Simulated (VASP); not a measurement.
# VSi16 (a cell with a defect) in VASP: single point with PBEsol

Aim: the single point of VSi16 (a cell with a defect) with PBEsol.

All numbers are computed with VASP 6.6.1; they aren't measurements. Logs are shortened: lines on timing, memory, paths and dates and some standing lists are left out, and cuts for length are marked.

### Step 1. The cell of the first run

The cell holds a defect, 17 atoms: a = 7.683 Å, b = 7.683 Å, c = 7.683 Å, α = 60.00°, β = 60.00°, γ = 60.00°.

### Step 2. Single point, PBEsol, collinear spin, ferromagnetic start

File INCAR:

```
PREC = Accurate
ENCUT = 520
EDIFF = 1E-7
ISMEAR = -1
SIGMA = 0.05
LREAL = Auto
LASPH = True
NELM = 150
ALGO = Normal
ISIF = 2
LWAVE = False
LCHARG = False
ISPIN = 2
MAGMOM = 0 0 0 0 0 0 0 0 0 0 0 0 0 0 0 0 4
LORBIT = 11
LMAXMIX = 4
GGA = PS
NBANDS = 56
NELECT = 76.0
```

File KPOINTS:

```
regular mesh
0
Gamma
  2 2 1
```

File POSCAR:

```
VSi16
1.0
    0.0000000000      5.4327900000      5.4327900000
    5.4327900000      0.0000000000      5.4327900000
    5.4327900000      5.4327900000      0.0000000000
Si V
16 1
Direct
    0.0017740000      0.9932690000      0.9946450000
    0.5010260000      0.4971380000      0.5045790000
    0.1230220000      0.1188350000      0.1337660000
    0.6335730000      0.6181820000      0.6255470000
    0.0018810000      0.9982530000      0.4925150000
    0.4957410000      0.5019510000      0.0057620000
    0.1199870000      0.1289550000      0.6286690000
    0.6202150000      0.6279540000      0.1221580000
    0.0046180000      0.4984590000      0.9949640000
    0.4843090000      0.0067580000      0.5041840000
    0.1307170000      0.6252260000      0.1234340000
    0.6162930000      0.1416450000      0.6249410000
    0.4926710000      0.0040630000      0.0016540000
    0.0005800000      0.5021570000      0.5041870000
    0.6210880000      0.1233150000      0.1299890000
    0.1298670000      0.6207770000      0.6315630000
    0.3089420000      0.3119450000      0.3164410000
```

Potentials or basis: VASP PAW PBE potentials, release 64 (Si, V_sv).

On the command line:

```console
> cat potpaw_PBE.64/Si/POTCAR potpaw_PBE.64/V_sv/POTCAR > POTCAR
> mpirun -np 1 vasp_std > vasp.out
```

OUTCAR:

```text
PREC = Accurate
   ENCUT = 520
   EDIFF = 1E-7
   ISMEAR = -1
   LREAL = Auto
   LASPH = True
   NELM = 150
   ISIF = 2
   ISPIN = 2
   LORBIT = 11
   GGA = PS
   NELECT = 76.0

 ion  position               nearest neighbor table
   1  0.002  0.993  0.995-   7 2.30  11 2.31  15 2.39   3 2.42
   2  0.501  0.497  0.505-  12 2.23  16 2.33   4 2.35   8 2.40
   3  0.123  0.119  0.134-   5 2.25  13 2.32   9 2.38   1 2.42
   4  0.634  0.618  0.626-  14 2.30   2 2.35   6 2.39  10 2.44
   5  0.002  0.998  0.493-   3 2.25  16 2.37   7 2.42  12 2.42
   6  0.496  0.502  0.006-  17 2.25  11 2.29   8 2.30  15 2.38   4 2.39
   7  0.120  0.129  0.629-  17 2.24  10 2.29   1 2.30  14 2.34   5 2.42
   8  0.620  0.628  0.122-   6 2.30  13 2.36   2 2.40   9 2.41
   9  0.005  0.498  0.995-  16 2.28   3 2.38  11 2.39   8 2.41
  10  0.484  0.007  0.504-  17 2.19   7 2.29  15 2.35  12 2.43   4 2.44
  11  0.131  0.625  0.123-  17 2.24   6 2.29   1 2.31  14 2.39   9 2.39
  12  0.616  0.142  0.625-   2 2.23  13 2.36   5 2.42  10 2.43
  13  0.493  0.004  0.002-   3 2.32  15 2.36   8 2.36  12 2.36
  14  0.001  0.502  0.504-  17 2.25   4 2.30   7 2.34  16 2.35  11 2.39
  15  0.621  0.123  0.130-  17 2.25  10 2.35  13 2.36   6 2.38   1 2.39
  16  0.130  0.621  0.632-   9 2.28   2 2.33  14 2.35   5 2.37
  17  0.309  0.312  0.316-  10 2.19   7 2.24  11 2.24  14 2.25  15 2.25   6 2.25

  LATTYP: Found a face centered cubic cell.
 ALAT       =    10.8655800000

  Lattice vectors:

 A1 = (   0.0000000000,   5.4327900000,   5.4327900000)
 A2 = (   5.4327900000,   0.0000000000,   5.4327900000)
 A3 = (   5.4327900000,   5.4327900000,   0.0000000000)

Analysis of symmetry for initial positions (statically):
=====================================================================
 Subroutine PRICEL returns:
 Original cell was already a primitive cell.

 Routine SETGRP: Setting up the symmetry group for a
 face centered cubic supercell.

 Subroutine GETGRP returns: Found  1 space group operations
 (whereof  1 operations were pure point group operations)
 out of a pool of 48 trial point group operations.

The static configuration has the point symmetry C_1 .

Analysis of symmetry for dynamics (positions and initial velocities):
=====================================================================
 Subroutine PRICEL returns:
 Original cell was already a primitive cell.

 Routine SETGRP: Setting up the symmetry group for a
 face centered cubic supercell.

 Subroutine GETGRP returns: Found  1 space group operations
 (whereof  1 operations were pure point group operations)
 out of a pool of 48 trial point group operations.

The dynamic configuration has the point symmetry C_1 .

Analysis of structural, dynamic, and magnetic symmetry:
[... 188 lines left out ...]
  free energy    TOTEN  =      -100.11169523 eV

  energy without entropy =     -100.06285631  energy(sigma->0) =     -100.08727577

 E-fermi :   6.4557     XC(G=0):  -9.7648

 val. band max:        6.3836820835   @ k =   0.5000   0.0000   0.0000
 cond. band min:       6.5839444913   @ k =   0.0000   0.0000   0.0000
 fundamental gap:      0.2002624079
 Fermi energy:         6.4556704331

 spin component 1

 k-point     1 :       0.0000    0.0000    0.0000
  band No.  band energies     occupation
      1     -56.8779      1.00000
      2     -31.1567      1.00000
      3     -30.9794      1.00000
      4     -30.9183      1.00000
      5      -5.8303      1.00000
      6      -3.5501      1.00000
[... 201 lines left out ...]
     49       9.6541      0.00000
     50      10.2632      0.00000
 Fermi energy:         6.4556704331

 spin component 2

 k-point     1 :       0.0000    0.0000    0.0000
  band No.  band energies     occupation
      1     -56.8777      1.00000
      2     -31.1566      1.00000
      3     -30.9792      1.00000
      4     -30.9183      1.00000
      5      -5.8303      1.00000
      6      -3.5501      1.00000
[... 201 lines left out ...]
     49       9.6541      0.00000
     50      10.2632      0.00000
 [bands above 50 left out]

------------------------ aborting loop because EDIFF is reached ----------------------------------------

  FORCE on cell =-STRESS in cart. coord.  units (eV):
  Direction    XX          YY          ZZ          XY          YZ          ZX
  --------------------------------------------------------------------------------------
  -------------------------------------------------------------------------------------
  Total        6.0706387      6.3883893     -2.3746172      5.1085393     -4.1400528     -3.4228420
  in kB       30.3281707     31.9156143    -11.8632982     25.5216394    -20.6831991    -17.1001013
  external PRESSURE =      16.7934956 kB  Pullay stress =       0.0000000 kB

 VOLUME and BASIS-vectors are now :
 -----------------------------------------------------------------------------
  energy-cutoff  :      520.00
  volume of cell :      320.70
      direct lattice vectors                 reciprocal lattice vectors
     0.000000000  5.432790000  5.432790000    -0.092033743  0.092033743  0.092033743
     5.432790000  0.000000000  5.432790000     0.092033743 -0.092033743  0.092033743
     5.432790000  5.432790000  0.000000000     0.092033743  0.092033743 -0.092033743

 POSITION                                       TOTAL-FORCE (eV/Angst)
 -----------------------------------------------------------------------------------
     10.79992      5.41334      5.40586         1.250134      0.529660      0.118548
      5.44212      5.46324      5.42282         0.127827     -0.958321      0.916420
      1.37233      1.39508      1.31396        -0.573152     -1.140656      0.498689
      6.75692      6.84053      6.80052         0.603516     -0.528972     -0.114469
      8.09903      2.68595      5.43352         1.013717      0.483103     -0.561770
      2.75830      2.72456      5.42025        -0.921692     -0.295273      2.453646
[... 9 lines left out ...]
      6.80370      4.13669      4.07809        -0.188786     -0.360908      0.457985
      3.41389      3.39757      3.37315         0.160831     -0.521819      0.229425
 -----------------------------------------------------------------------------------
    total drift:                               -0.000237      0.005991      0.001188

  FREE ENERGIE OF THE ION-ELECTRON SYSTEM (eV)
  ---------------------------------------------------
  free  energy   TOTEN  =      -100.1116952340 eV

  energy  without entropy=     -100.0628563121  energy(sigma->0) =     -100.08727577

 total charge

# of ion       s       p       d       tot
------------------------------------------
    1        0.730   0.935   0.000   1.665
    2        0.728   0.973   0.000   1.701
    3        0.726   0.961   0.000   1.688
    4        0.734   0.921   0.000   1.655
    5        0.742   0.925   0.000   1.667
    6        0.739   0.993   0.000   1.732
[... 9 lines left out ...]
   16        0.745   0.949   0.000   1.693
   17        2.289   6.263   3.609  12.161
--------------------------------------------------
tot         14.139  21.483   3.609  39.232

 magnetization (x)

# of ion       s       p       d       tot
------------------------------------------
    1        0.000   0.000   0.000   0.000
    2        0.000  -0.000   0.000   0.000
    3        0.000  -0.000   0.000   0.000
    4        0.000   0.000   0.000   0.000
    5       -0.000  -0.000   0.000  -0.000
    6       -0.000  -0.000   0.000  -0.000
[... 9 lines left out ...]
   16        0.000  -0.000   0.000  -0.000
   17        0.000   0.000   0.000   0.000
--------------------------------------------------
tot          0.000  -0.000   0.000   0.000
```

OSZICAR:

```text
N       E                     dE             d eps       ncg     rms          rms(c)
DAV:   1     0.259258629859E+03    0.25926E+03   -0.32457E+04  1016   0.115E+03
DAV:   2    -0.794414398134E+02   -0.33870E+03   -0.31765E+03  1032   0.207E+02
DAV:   3    -0.101365041533E+03   -0.21924E+02   -0.21089E+02  1128   0.484E+01
[... 25 lines left out ...]
DAV:  29    -0.100111695194E+03   -0.95979E-07   -0.16377E-06  1056   0.521E-03    0.710E-03
DAV:  30    -0.100111694674E+03    0.51995E-06   -0.29449E-06  1104   0.583E-03    0.990E-03
DAV:  31    -0.100111694408E+03    0.26522E-06   -0.44515E-07   952   0.279E-03    0.869E-03
DAV:  32    -0.100111694891E+03   -0.48222E-06   -0.46642E-06  1136   0.788E-03    0.366E-03
DAV:  33    -0.100111695178E+03   -0.28783E-06   -0.33944E-06  1160   0.598E-03    0.172E-03
DAV:  34    -0.100111695234E+03   -0.55541E-07   -0.31508E-07   880   0.189E-03
   1 F= -.10011170E+03 E0= -.10008728E+03  d E =-.488389E-01  mag=     0.0007
```

stdout:

```text
POSCAR found type information on POSCAR SiV
 POSCAR found :  2 types and      17 ions
 scaLAPACK will be used
 -----------------------------------------------------------------------------
|                                                                             |
|                                                                             |
[... 22 lines left out ...]
|                                                                             |
 -----------------------------------------------------------------------------

 POSCAR, INCAR and KPOINTS ok, starting setup
 FFT: planning ... GRIDC
 FFT: planning ... GRID_SOFT
 FFT: planning ... GRID
 WAVECAR not read
 entering main loop
 the old and the new charge density differ
 old charge density:    77.00000 new   76.00000
    0.335E+01
```

It took 7.1 min on 1 thread of AMD EPYC 9R45 (Zen 5), shared host; peak memory 0.65 GiB.

What came out:

| Item | Value |
| --- | --- |
| Free energy | -100.1117 eV |
| Largest force | 3.700 eV/Å |
| Net moment | 0.00 μB per cell |
| Valence electrons inside the program's atomic spheres | Si 1.67, 1.70, 1.69, 1.66, 1.73, 1.71, 1.72, 1.68 (each value once); V 12.16 |

Forces in eV/Å, atoms in the order of the input:
```
Si   1.250  0.530  0.119
Si   0.128 -0.958  0.916
Si  -0.573 -1.141  0.499
Si   0.604 -0.529 -0.114
Si   1.014  0.483 -0.562
Si  -0.922 -0.295  2.454
Si  -0.108 -0.484 -2.651
Si   0.393  0.825  0.217
Si   0.483  0.498 -0.770
Si  -0.881  3.584 -0.261
Si   0.307 -2.292 -0.404
Si  -1.038  0.710 -0.682
Si  -0.121 -0.030  0.027
Si   1.757 -0.292  0.113
Si  -2.263  0.274  0.414
Si  -0.189 -0.361  0.458
V    0.161 -0.522  0.229
```

Caveat: the k points lie up to 0.82 Å⁻¹ apart, too coarse for converged energies, forces and pressures; the cell carries a net charge on a neutralising background, which shifts energy and pressure; the cell is charged against a uniform background, so pressure and absolute levels hang on convention; the moments typed at the start vanished in this run; the PAW data sets were made with another functional, which shifts forces and pressure a little.
